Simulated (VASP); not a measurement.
# MoS2 in VASP: a series of runs

Runs on MoS2. Level: PBE. Tasks: single point.

Everything below comes from runs of VASP 6.6.1. Logs are shortened: lines on timing, memory, paths and dates and some standing lists are left out, and cuts for length are marked.

### 1 The cell of the first run

The cell holds a slab with vacuum, 3 atoms: a = 3.214 Å, b = 3.214 Å, c = 30.103 Å, α = 90.00°, β = 90.00°, γ = 120.00°.

### 2 Single point, PBE

INCAR

```
SYSTEM = MoS2
ALGO = Normal
DIPOL = 0.5 0.5 0.299
EDIFF = 1E-6
ENCUT = 400
GGA = PE
GGA_COMPAT = .FALSE.
IDIPOL = 3
ISIF = 2
ISMEAR = 1
LASPH = .TRUE.
LCHARG = .FALSE.
LDIPOL = .TRUE.
LREAL = .FALSE.
LWAVE = .FALSE.
NBANDS = 20
NELM = 120
NELMDL = -8
PREC = Accurate
SIGMA = 0.001
```

KPOINTS

```
k-points
0
G
  6 6 1
  0 0 0
```

POSCAR

```
MoS2
1.0
    3.2137650104      0.0000000000      0.0000000000
   -1.6068825052      2.7832021408      0.0000000000
    0.0000000000      0.0000000000     30.1028110312
Mo S
1 2
Direct
    0.0000000000      0.0000000000      0.2989754010
    0.3333333333      0.6666666667      0.3506585513
    0.6666666667      0.3333333333      0.2472922507
```

Potentials or basis: VASP PAW PBE potentials, release 64 (Mo_sv, S).

Launch:

```console
$ cat potpaw_PBE.64/Mo_sv/POTCAR potpaw_PBE.64/S/POTCAR > POTCAR
$ mpirun -np 1 vasp_std > vasp.out
```

OUTCAR:

```text
SYSTEM = MoS2
   EDIFF = 1E-6
   ENCUT = 400
   GGA = PE
   ISIF = 2
   ISMEAR = 1
   LASPH = .TRUE.
   LREAL = .FALSE.
   NELM = 120
   NELMDL = -8
   PREC = Accurate

 ion  position               nearest neighbor table
   1  0.000  0.000  0.299-   2 2.42   3 2.42   3 2.42   2 2.42   3 2.42   2 2.42
   2  0.333  0.667  0.351-   1 2.42   1 2.42   1 2.42
   3  0.667  0.333  0.247-   1 2.42   1 2.42   1 2.42

  LATTYP: Found a hexagonal cell.
 ALAT       =     3.2137650104
 C/A-ratio  =     9.3668363847

  Lattice vectors:

 A1 = (   3.2137650104,   0.0000000000,   0.0000000000)
 A2 = (  -1.6068825052,   2.7832021408,   0.0000000000)
 A3 = (   0.0000000000,   0.0000000000,  30.1028110312)

Analysis of symmetry for initial positions (statically):
=====================================================================
 Subroutine PRICEL returns:
 Original cell was already a primitive cell.

 Routine SETGRP: Setting up the symmetry group for a
 hexagonal supercell.

 Subroutine GETGRP returns: Found 12 space group operations
 (whereof  6 operations were pure point group operations)
 out of a pool of 24 trial point group operations.

The static configuration has the point symmetry C_3v.
 The point group associated with its full space group is D_3d.

Analysis of symmetry for dynamics (positions and initial velocities):
=====================================================================
 Subroutine PRICEL returns:
 Original cell was already a primitive cell.

 Routine SETGRP: Setting up the symmetry group for a
 hexagonal supercell.

 Subroutine GETGRP returns: Found 12 space group operations
 (whereof  6 operations were pure point group operations)
 out of a pool of 24 trial point group operations.

The dynamic configuration has the point symmetry C_3v.
 The point group associated with its full space group is D_3d.

 Subroutine INISYM returns: Found 12 space group operations
 (whereof  6 operations are pure point group operations),
 and found     1 'primitive' translations

----------------------------------------------------------------------------------------

                                     Primitive cell

  volume of cell :     269.2563

  direct lattice vectors                    reciprocal lattice vectors
     3.213765010  0.000000000  0.000000000     0.311161518  0.179649186  0.000000000
    -1.606882505  2.783202141  0.000000000     0.000000000  0.359298373  0.000000000
     0.000000000  0.000000000 30.102811031     0.000000000  0.000000000  0.033219489

  length of vectors
     3.213765010  3.213765010 30.102811031     0.359298373  0.359298373  0.033219489

  position of ions in fractional coordinates (direct lattice)
     0.000000000  0.000000000  0.298975401
     0.333333333  0.666666667  0.350658551
     0.666666667  0.333333333  0.247292251

  ion indices of the primitive-cell ions
   primitive index   ion index
                 1           1
                 2           2
                 3           3

----------------------------------------------------------------------------------------

 KPOINTS: k-points

Automatic generation of k-mesh.
 Grid dimensions read from file:
 generate k-points for:    6    6    1

 Generating k-lattice:

  Cartesian coordinates                     Fractional coordinates (reciprocal lattice)
     0.051860253  0.029941531  0.000000000     0.166666667  0.000000000  0.000000000
     0.000000000  0.059883062  0.000000000     0.000000000  0.166666667  0.000000000
     0.000000000  0.000000000  0.033219489     0.000000000  0.000000000  1.000000000

  Length of vectors
     0.059883062  0.059883062  0.033219489

  Shift w.r.t. Gamma in fractional coordinates (k-lattice)
     0.000000000  0.000000000  0.000000000

 Subroutine IBZKPT returns following result:
 ===========================================

 Found      7 irreducible k-points:

 Following reciprocal coordinates:
            Coordinates               Weight
  0.000000  0.000000  0.000000      1.000000
  0.166667  0.000000  0.000000      6.000000
  0.333333  0.000000  0.000000      6.000000
  0.500000  0.000000  0.000000      3.000000
  0.166667  0.166667  0.000000      6.000000
  0.333333  0.166667  0.000000     12.000000
  0.333333  0.333333  0.000000      2.000000
   k-points           NKPTS =      7   k-points in BZ     NKDIM =      7   number of bands    NBANDS=     20
   number of dos      NEDOS =    301   number of ions     NIONS =      3
   total plane-waves  NPLWV = 112896
   dimension x,y,z NGX =    24 NGY =   24 NGZ =  196
   dimension x,y,z NGXF=    48 NGYF=   48 NGZF=  392
   ions per type =               1   2
   NGX,Y,Z   is equivalent  to a cutoff of  12.42, 12.42, 10.82 a.u.
   NGXF,Y,Z  is equivalent  to a cutoff of  24.83, 24.83, 21.65 a.u.
 SYSTEM =  MoS2
   PREC   = accura    normal or accurate (medium, high low for compatibility)
   ISTART =      0    job   : 0-new  1-cont  2-samecut
   ICHARG =      2    charge: 1-file 2-atom 10-const
   ISPIN  =      1    spin polarized calculation?
   LNONCOLLINEAR =      F non collinear calculations
   LSORBIT =      F    spin-orbit coupling
   LASPH  =      T    aspherical Exc in radial PAW
   ENCUT  =  400.0 eV  29.40 Ry    5.42 a.u.   5.24  5.24 49.09*2*pi/ulx,y,z
   NELM   =    120;   NELMIN=  2; NELMDL= -8     # of ELM steps
   EDIFF  = 0.1E-05   stopping-criterion for ELM
   LREAL  =      F    real-space projection
   EDIFFG = 0.1E-04   stopping-criterion for IOM
   NSW    =      0    number of steps for IOM
   IBRION =     -1    ionic relax: 0-MD 1-quasi-New 2-CG
   NFREE  =      0    steps in history (QN), initial steepest desc. (CG)
   ISIF   =      2    stress and relaxation
   ISYM   =      2    0-nonsym 1-usesym 2-fastsym
   POTIM  = 0.5000    time-step for ionic-motion
   TEBEG  =    0.0;   TEEND  =   0.0 temperature during run
   PSTRESS=    0.0 pullay stress
   NELECT =      26.0000    total number of electrons
   NUPDOWN=      -1.0000    fix difference up-down
   EMIN   =  10.00;   EMAX   =-10.00  energy-range for DOS
   EFERMI =   0.00;   METHOD = LEGACY
   ISMEAR =     1;   SIGMA  =   0.00  broadening in eV -4-tet -1-fermi 0-gaus
   EFERMI_NEDOS =   21; number of points for ismear=-14 and -15
   IALGO  =     38    algorithm
   IMIX   =      4    mixing-type and parameters
     AMIX     =   0.40;   BMIX     =  1.00
     AMIX_MAG =   1.60;   BMIX_MAG =  1.00
  volume/ion in A,a.u.               =      89.75       605.68
  Fermi-wavevector in a.u.,A,eV,Ry     =   0.751065  1.419306  7.675020  0.564098
  Thomas-Fermi vector in A             =   1.847960
   LORBIT       =      0    0 simple, 1 ext, 2 COOP (PROOUT), +10 PAW based schemes
   GGA     = PE    functional components
   LHFCALC =     F    Hartree Fock is set to
   AEXX    =    0.0000 exact exchange contribution
   IVDW    =     0    specifies the selected vdW correction
   LEPSILON=     F    determine dielectric tensor
   LRPA    =     F    only Hartree local field effects (RPA)
 non-spin polarized calculation
 Methfessel and Paxton  Order N= 1 SIGMA  =   0.00
  energy-cutoff  :      400.00
  volume of cell :      269.26
 maximum number of plane-waves:      4928
 NGX is ok and might be reduce to    24
   NGX = 11   NGY = 11   NGZ = 99

 dipolmoment           0.000000      0.000000     -0.000004 electrons x Angstroem

 number of electron      26.0000002 magnetization

 dipolmoment           0.000000      0.000000      0.000000 electrons x Angstroem

 Free energy of the ion-electron system (eV)
  ---------------------------------------------------
  ext. energy  EPLUGINS =         0.00000000
  ---------------------------------------------------
  free energy    TOTEN  =       -21.04419727 eV

  energy without entropy =      -21.04419727  energy(sigma->0) =      -21.04419727

 E-fermi :  -2.7762     XC(G=0):  -2.5344

 val. band max:       -2.8644957240   @ k =   0.0000   0.0000   0.0000
 cond. band min:      -2.4466185633   @ k =   0.1667   0.1667   0.0000
 fundamental gap:      0.4178771607
 Fermi energy:        -2.7761615626

 k-point     1 :       0.0000    0.0000    0.0000
  band No.  band energies     occupation
      1     -64.3880      2.00000
      2     -38.4080      2.00000
      3     -38.3920      2.00000
      4     -38.3920      2.00000
      5     -17.3115      2.00000
      6     -16.1215      2.00000
      7      -8.8647      2.00000
      8      -6.5470      2.00000
      9      -6.5470      2.00000
     10      -5.4011      2.00000
     11      -3.5212      2.00000
     12      -3.5212      2.00000
     13      -3.3065      2.00000
     14      -2.8645      2.00000
     15      -2.8645      2.00000
     16       0.6915      0.00000
     17       0.6915      0.00000
     18       2.0310      0.00000
     19       2.1120      0.00000
     20       2.6079      0.00000

 k-point     2 :       0.1667    0.0000    0.0000
  band No.  band energies     occupation
      1     -64.3797      2.00000
      2     -38.4777      2.00000
      3     -38.4118      2.00000
      4     -38.3913      2.00000
      5     -16.9057      2.00000
      6     -16.0090      2.00000
      7      -8.3600      2.00000
      8      -7.4654      2.00000
      9      -6.3616      2.00000
     10      -5.5109      2.00000
     11      -4.6875      2.00000
     12      -4.3941      2.00000
     13      -3.5645      2.00000
     14      -2.2147      0.00000
     15      -2.0312      0.00000
     16      -0.1420      0.00000
     17       0.5571      0.00000
     18       2.6036      0.00000
     19       2.7026      0.00000
     20       3.1526      0.00000

 k-point     3 :       0.3333    0.0000    0.0000
  band No.  band energies     occupation
      1     -64.3632      2.00000
      2     -38.6452      2.00000
      3     -38.4511      2.00000
      4     -38.3575      2.00000
      5     -16.0540      2.00000
      6     -15.6457      2.00000
      7      -8.3720      2.00000
      8      -7.8513      2.00000
      9      -7.0635      2.00000
     10      -6.4532      2.00000
     11      -5.2589      2.00000
     12      -4.4610      2.00000
     13      -4.2477      2.00000
     14      -1.7314      0.00000
     15      -1.5256      0.00000
     16       0.7105      0.00000
     17       0.7397      0.00000
     18       3.7524      0.00000
     19       3.9311      0.00000
     20       4.1166      0.00000

 k-point     4 :       0.5000    0.0000    0.0000
  band No.  band energies     occupation
      1     -64.3549      2.00000
      2     -38.7273      2.00000
      3     -38.4705      2.00000
      4     -38.3405      2.00000
      5     -15.8274      2.00000
      6     -15.0923      2.00000
      7      -9.3924      2.00000
      8      -7.6489      2.00000
      9      -7.3416      2.00000
     10      -6.6575      2.00000
     11      -5.3656      2.00000
     12      -4.5336      2.00000
     13      -4.2116      2.00000
     14      -1.6161      0.00000
     15      -0.8330      0.00000
     16       0.8845      0.00000
     17       1.7440      0.00000
     18       2.5340      0.00000
     19       3.5867      0.00000
     20       4.6114      0.00000

 k-point     5 :       0.1667    0.1667    0.0000
  band No.  band energies     occupation
      1     -64.3674      2.00000
      2     -38.5876      2.00000
      3     -38.4576      2.00000
      4     -38.3659      2.00000
      5     -16.2193      2.00000
      6     -15.8195      2.00000
      7      -7.9685      2.00000
      8      -7.5223      2.00000
      9      -7.2610      2.00000
     10      -6.0681      2.00000
     11      -5.9018      2.00000
     12      -4.6204      2.00000
     13      -3.2651      2.00000
     14      -2.4466      0.00000
     15      -1.3863      0.00000
     16      -0.2123      0.00000
     17       0.7499      0.00000
     18       3.5773      0.00000
     19       3.7558      0.00000
     20       4.2212      0.00000

 k-point     6 :       0.3333    0.1667    0.0000
  band No.  band energies     occupation
      1     -64.3549      2.00000
      2     -38.6845      2.00000
      3     -38.5146      2.00000
      4     -38.3405      2.00000
      5     -15.6707      2.00000
      6     -15.2955      2.00000
      7      -8.7521      2.00000
      8      -7.9653      2.00000
      9      -6.9845      2.00000
     10      -6.6204      2.00000
     11      -6.1255      2.00000
     12      -5.4694      2.00000
     13      -3.1031      2.00000
     14      -1.9427      0.00000
     15      -1.0525      0.00000
     16      -0.0429      0.00000
     17       1.5545      0.00000
     18       4.0451      0.00000
     19       4.2700      0.00000
     20       5.2252      0.00000

 k-point     7 :       0.3333    0.3333    0.0000
  band No.  band energies     occupation
      1     -64.3508      2.00000
      2     -38.6256      2.00000
      3     -38.6256      2.00000
      4     -38.3322      2.00000
      5     -15.2918      2.00000
      6     -15.2918      2.00000
      7      -8.1134      2.00000
      8      -8.1134      2.00000
      9      -7.8710      2.00000
     10      -6.4191      2.00000
     11      -6.4191      2.00000
     12      -6.1801      2.00000
     13      -2.0160      0.00000
     14      -2.0160      0.00000
     15      -1.8865      0.00000
     16       0.6630      0.00000
     17       0.6630      0.00000
     18       4.2249      0.00000
     19       5.6653      0.00000
     20       5.6653      0.00000

------------------------ aborting loop because EDIFF is reached ----------------------------------------

 vacuum level on the upper side and lower side of the slab       (xc-potential included)        -0.008        -0.008

  FORCE on cell =-STRESS in cart. coord.  units (eV):
  Direction    XX          YY          ZZ          XY          YZ          ZX
  --------------------------------------------------------------------------------------
  -------------------------------------------------------------------------------------
  Total       -0.0606143     -0.0606143      0.5804032      0.0000000      0.0000000      0.0000000
  in kB       -0.3606779     -0.3606779      3.4536191      0.0000000      0.0000000      0.0000000
  external PRESSURE =       0.9107545 kB  Pullay stress =       0.0000000 kB

 VOLUME and BASIS-vectors are now :
 -----------------------------------------------------------------------------
  energy-cutoff  :      400.00
  volume of cell :      269.26
      direct lattice vectors                 reciprocal lattice vectors
     3.213765010  0.000000000  0.000000000     0.311161518  0.179649186  0.000000000
    -1.606882505  2.783202141  0.000000000     0.000000000  0.359298373  0.000000000
     0.000000000  0.000000000 30.102811031     0.000000000  0.000000000  0.033219489

 POSITION                                       TOTAL-FORCE (eV/Angst)
 -----------------------------------------------------------------------------------
      0.00000      0.00000      9.00000         0.000000     -0.000000     -0.000000
     -0.00000      1.85547     10.55581        -0.000000      0.000000      0.225768
      1.60688      0.92773      7.44419         0.000000     -0.000000     -0.225768
 -----------------------------------------------------------------------------------
    total drift:                               -0.000000     -0.000000      0.000017

  FREE ENERGIE OF THE ION-ELECTRON SYSTEM (eV)
  ---------------------------------------------------
  free  energy   TOTEN  =       -21.0441972700 eV

  energy  without entropy=      -21.0441972700  energy(sigma->0) =      -21.04419727

 vacuum level on the upper side and lower side of the slab         2.537         2.537
```

It took 2.4 min on 1 thread of Intel Xeon 8259CL, shared host; peak memory 0.28 GiB.

What came out:

* Free energy: -21.0442 eV
* Largest force: 0.226 eV/Å
* Band gap on the k mesh: zero (bands 13 and 14 overlap by 0.85 eV)

Forces in eV/Å, atoms in the order of the input:
```
Mo   0.000  0.000  0.000
S    0.000  0.000  0.226
S    0.000  0.000 -0.226
```

Caveat: the k points lie up to 0.38 Å⁻¹ apart, too coarse for converged energies and pressures of a metal.

[end of part 1 of 2]

The gap in the log of VASP goes by the Fermi energy; the results here count the filled bands.